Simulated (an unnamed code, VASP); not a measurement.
**One calculation of BP, two programs**

```xyz
2
Lattice="0.0000 2.2163 2.2163 2.2163 0.0000 2.2163 2.2163 2.2163 0.0000" Properties=species:S:1:pos:R:3 pbc="T T T"
B     0.0000    0.0000    0.0000
P     1.1081    1.1081    1.1081
```

Alike in both runs: task single point; functional HSE06; k mesh 6 × 6 × 6; occupations gaussian, width 0.02 eV; no spin polarisation.

```csv
,VASP,unnamed code
version,VASP 6.6.1,unnamed code
potentials or method,"VASP PAW PBE potentials, release 64 (B, P)","scalar-relativistic, plane waves, PAW"
plane-wave cutoff (eV),520,420
valence electrons in the cell,8,8
```

```tsv
	VASP	unnamed code	unnamed code less VASP
gap on the k mesh at the Fermi level (eV)	1.91	1.92	+0.005
least direct gap on the mesh (eV)	4.46	4.46	+0.007
pressure (GPa)	11.4	12.1	+0.70
```

The unnamed code's warnings: stress exchange threshold loose, stress scf threshold loose.

Time and hardware:

- unnamed code: 2.7 s of wall time on 4 threads of an Arm Neoverse V2, started by `dft run input.yaml --threads 4 --pin off --max-ram 10240MiB --backend cpu --events-out ev --progress --plain --runs-dir out`.

Each time is that of a single run on a shared host, so it is rough. A run may also have computed things that aren't shown. The unnamed code was a development build.
